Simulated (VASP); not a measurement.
# Ba (I4/mmm) in VASP: further runs, part 2 of 2

VASP 6.6.1. The steps go on from the part before.

### 3 Single point, PBEsol (strain +0.000 along x and y, -0.030 along z)

INCAR reads:

```
PREC     = Accurate       # precision mode
ENCUT    = 500            # plane-wave cutoff, eV
EDIFF    = 1E-6           # SCF threshold, eV
ISMEAR   = 0              # smearing method
SIGMA    = 0.15           # smearing width, eV
LREAL    = F              # projectors in reciprocal space
LASPH    = T              # aspherical terms in the spheres
NELM     = 120            # most SCF steps
ALGO     = Normal         # electronic algorithm
ISIF     = 2              # what is computed and relaxed
LWAVE    = F              # write WAVECAR
LCHARG   = F              # write CHGCAR
GGA      = PS             # functional
NBANDS   = 11             # bands
GGA_COMPAT= F
```

KPOINTS reads:

```
regular mesh
0
Gamma
  14 14 14
```

POSCAR reads:

```
Ba
1.0
   -2.5000000000      2.5000000000      2.4250000000
    2.5000000000     -2.5000000000      2.4250000000
    2.5000000000      2.5000000000     -2.4250000000
Ba
1
Direct
    0.0000000000      0.0000000000      0.0000000000
```

Potentials or basis: VASP PAW PBE potentials, release 64 (Ba_sv).

On the command line:

```
cat potpaw_PBE.64/Ba_sv/POTCAR > POTCAR
mpirun -np 1 vasp_std > vasp.out
```

OUTCAR:

```text
PREC = Accurate
   ENCUT = 500
   EDIFF = 1E-6
   ISMEAR = 0
   LREAL = F
   LASPH = T
   NELM = 120
   ISIF = 2
   GGA = PS

 ion  position               nearest neighbor table
   1  0.000  0.000  0.000-

  LATTYP: Found a body centered tetragonal cell.
 ALAT       =     5.0000000000
 C/A-ratio  =     0.9700000000

  Lattice vectors:

 A1 = (  -2.5000000000,   2.5000000000,   2.4250000000)
 A2 = (   2.5000000000,  -2.5000000000,   2.4250000000)
 A3 = (   2.5000000000,   2.5000000000,  -2.4250000000)

Analysis of symmetry for initial positions (statically):
=====================================================================
 Subroutine PRICEL returns:
 Original cell was already a primitive cell.

 Routine SETGRP: Setting up the symmetry group for a
 body centered tetragonal supercell.

 Subroutine GETGRP returns: Found 16 space group operations
 (whereof 16 operations were pure point group operations)
 out of a pool of 16 trial point group operations.

The static configuration has the point symmetry D_4h.

Analysis of symmetry for dynamics (positions and initial velocities):
=====================================================================
 Subroutine PRICEL returns:
 Original cell was already a primitive cell.

 Routine SETGRP: Setting up the symmetry group for a
 body centered tetragonal supercell.

 Subroutine GETGRP returns: Found 16 space group operations
 (whereof 16 operations were pure point group operations)
 out of a pool of 16 trial point group operations.

The dynamic configuration has the point symmetry D_4h.

 Subroutine INISYM returns: Found 16 space group operations
 (whereof 16 operations are pure point group operations),
 and found     1 'primitive' translations

----------------------------------------------------------------------------------------

                                     Primitive cell

  volume of cell :      60.6250

  direct lattice vectors                    reciprocal lattice vectors
    -2.500000000  2.500000000  2.425000000     0.000000000  0.200000000  0.206185567
     2.500000000 -2.500000000  2.425000000     0.200000000  0.000000000  0.206185567
     2.500000000  2.500000000 -2.425000000     0.200000000  0.200000000  0.000000000

  length of vectors
     4.287263113  4.287263113  4.287263113     0.287249870  0.287249870  0.282842712

  position of ions in fractional coordinates (direct lattice)
     0.000000000  0.000000000  0.000000000

  ion indices of the primitive-cell ions
   primitive index   ion index
                 1           1

----------------------------------------------------------------------------------------

 KPOINTS: regular mesh

Automatic generation of k-mesh.
 Grid dimensions read from file:
 generate k-points for:   14   14   14

 Generating k-lattice:

  Cartesian coordinates                     Fractional coordinates (reciprocal lattice)
     0.000000000  0.014285714  0.014727541     0.071428571  0.000000000  0.000000000
     0.014285714  0.000000000  0.014727541     0.000000000  0.071428571  0.000000000
     0.014285714  0.014285714  0.000000000     0.000000000  0.000000000  0.071428571

  Length of vectors
     0.020517848  0.020517848  0.020203051

  Shift w.r.t. Gamma in fractional coordinates (k-lattice)
     0.000000000  0.000000000  0.000000000

 Subroutine IBZKPT returns following result:
 ===========================================

 Found    244 irreducible k-points:

 Following reciprocal coordinates:
            Coordinates               Weight
  0.000000  0.000000  0.000000      1.000000
  0.071429  0.000000  0.000000      8.000000
  0.142857  0.000000  0.000000      8.000000
  0.214286  0.000000  0.000000      8.000000
  0.285714  0.000000  0.000000      8.000000
  0.357143 -0.000000  0.000000      8.000000
[... 16 lines left out ...]
  0.214286  0.142857  0.000000     16.000000
  0.285714  0.142857  0.000000     16.000000
 [... further k-points ...]
   k-points           NKPTS =    244   k-points in BZ     NKDIM =    244   number of bands    NBANDS=     11
   number of dos      NEDOS =    301   number of ions     NIONS =      1
   total plane-waves  NPLWV =  32768
   dimension x,y,z NGX =    32 NGY =   32 NGZ =   32
   dimension x,y,z NGXF=    64 NGYF=   64 NGZF=   64
   ions per type =               1
   NGX,Y,Z   is equivalent  to a cutoff of  12.41, 12.41, 12.41 a.u.
   NGXF,Y,Z  is equivalent  to a cutoff of  24.82, 24.82, 24.82 a.u.
 SYSTEM =  unknown system
   PREC   = accura    normal or accurate (medium, high low for compatibility)
   ISTART =      0    job   : 0-new  1-cont  2-samecut
   ICHARG =      2    charge: 1-file 2-atom 10-const
   ISPIN  =      1    spin polarized calculation?
   LNONCOLLINEAR =      F non collinear calculations
   LSORBIT =      F    spin-orbit coupling
   LASPH  =      T    aspherical Exc in radial PAW
   ENCUT  =  500.0 eV  36.75 Ry    6.06 a.u.   7.82  7.82  7.82*2*pi/ulx,y,z
   NELM   =    120;   NELMIN=  2; NELMDL= -5     # of ELM steps
   EDIFF  = 0.1E-05   stopping-criterion for ELM
   LREAL  =      F    real-space projection
   EDIFFG = 0.1E-04   stopping-criterion for IOM
   NSW    =      0    number of steps for IOM
   IBRION =     -1    ionic relax: 0-MD 1-quasi-New 2-CG
   NFREE  =      0    steps in history (QN), initial steepest desc. (CG)
   ISIF   =      2    stress and relaxation
   ISYM   =      2    0-nonsym 1-usesym 2-fastsym
   POTIM  = 0.5000    time-step for ionic-motion
   TEBEG  =    0.0;   TEEND  =   0.0 temperature during run
   PSTRESS=    0.0 pullay stress
   NELECT =      10.0000    total number of electrons
   NUPDOWN=      -1.0000    fix difference up-down
   EMIN   =  10.00;   EMAX   =-10.00  energy-range for DOS
   EFERMI =   0.00;   METHOD = LEGACY
   ISMEAR =     0;   SIGMA  =   0.15  broadening in eV -4-tet -1-fermi 0-gaus
   EFERMI_NEDOS =   21; number of points for ismear=-14 and -15
   IALGO  =     38    algorithm
   IMIX   =      4    mixing-type and parameters
     AMIX     =   0.40;   BMIX     =  1.00
     AMIX_MAG =   1.60;   BMIX_MAG =  1.00
  volume/ion in A,a.u.               =      60.62       409.12
  Fermi-wavevector in a.u.,A,eV,Ry     =   0.897823  1.696640 10.967477  0.806087
  Thomas-Fermi vector in A             =   2.020456
   LORBIT       =      0    0 simple, 1 ext, 2 COOP (PROOUT), +10 PAW based schemes
   GGA     = PS    functional components
   LHFCALC =     F    Hartree Fock is set to
   AEXX    =    0.0000 exact exchange contribution
   IVDW    =     0    specifies the selected vdW correction
   LEPSILON=     F    determine dielectric tensor
   LRPA    =     F    only Hartree local field effects (RPA)
 non-spin polarized calculation
 Gauss-broadening in eV      SIGMA  =   0.15
  energy-cutoff  :      500.00
  volume of cell :       60.62
 maximum number of plane-waves:      1556
   NGX = 15   NGY = 15   NGZ = 15

 number of electron      10.0000000 magnetization

 number of electron       9.9999999 magnetization

 Free energy of the ion-electron system (eV)
  ---------------------------------------------------
  ext. energy  EPLUGINS =         0.00000000
  ---------------------------------------------------
  free energy    TOTEN  =        -2.15317745 eV

  energy without entropy =       -2.13969266  energy(sigma->0) =       -2.14643505

 E-fermi :   1.6567     XC(G=0):  -7.6323

 val. band max:        1.6498747071   @ k =   0.3571   0.2857   0.0000
 cond. band min:       1.6604825423   @ k =  -0.2857   0.4286   0.2857
 fundamental gap:      0.0106078352
 Fermi energy:         1.6566672883

 k-point     1 :       0.0000    0.0000    0.0000
  band No.  band energies     occupation
      1     -27.1304      2.00000
      2     -12.0384      2.00000
      3     -12.0384      2.00000
      4     -12.0368      2.00000
      5      -1.1249      2.00000
      6       3.3911      0.00000
      7       3.5859      0.00000
      8       3.5859      0.00000
      9       4.8587      0.00000
     10       5.1454      0.00000
     11       8.6345      0.00000
[... 309 lines left out ...]
 k-point    24 :       0.2857    0.1429    0.0000
  band No.  band energies     occupation
      1     -27.0845      2.00000
      2     -12.4659      2.00000
      3     -12.1994      2.00000
      4     -12.0795      2.00000
      5       0.8111      2.00000
      6       2.3569      0.00000
      7       2.5884      0.00000
      8       4.7242      0.00000
      9       5.6556      0.00000
     10       6.1109      0.00000
     11       8.4158      0.00000

 [... further k-points ...]

------------------------ aborting loop because EDIFF is reached ----------------------------------------

  FORCE on cell =-STRESS in cart. coord.  units (eV):
  Direction    XX          YY          ZZ          XY          YZ          ZX
  --------------------------------------------------------------------------------------
  -------------------------------------------------------------------------------------
  Total       -0.1313737     -0.1313737     -0.0697643      0.0000000      0.0000000     -0.0000000
  in kB       -3.4719013     -3.4719013     -1.8437086      0.0000000      0.0000000     -0.0000000
  external PRESSURE =      -2.9291704 kB  Pullay stress =       0.0000000 kB

 VOLUME and BASIS-vectors are now :
 -----------------------------------------------------------------------------
  energy-cutoff  :      500.00
  volume of cell :       60.62
      direct lattice vectors                 reciprocal lattice vectors
    -2.500000000  2.500000000  2.425000000     0.000000000  0.200000000  0.206185567
     2.500000000 -2.500000000  2.425000000     0.200000000  0.000000000  0.206185567
     2.500000000  2.500000000 -2.425000000     0.200000000  0.200000000  0.000000000

 POSITION                                       TOTAL-FORCE (eV/Angst)
 -----------------------------------------------------------------------------------
      0.00000      0.00000      0.00000         0.000000     -0.000000     -0.000000
 -----------------------------------------------------------------------------------
    total drift:                                0.000000      0.000000      0.000000

  FREE ENERGIE OF THE ION-ELECTRON SYSTEM (eV)
  ---------------------------------------------------
  free  energy   TOTEN  =        -2.1531774451 eV

  energy  without entropy=       -2.1396926587  energy(sigma->0) =       -2.14643505
```

It took 34 s on 1 thread of Intel Xeon 8481C, shared host; peak memory 0.29 GiB.

What came out:

| Item | Value |
| --- | --- |
| Free energy | -2.1532 eV |
| Pressure | -0.3 GPa |
| Band gap on the k mesh | zero (bands 5 and 6 overlap by 1.05 eV) |

Caveat: the cell differs from its parent crystal (strain +0.000 along x and y, -0.030 along z); the PAW data sets were made with another functional, which shifts forces and pressure a little; spin-orbit coupling is left out, which moves the levels of the heavy elements.
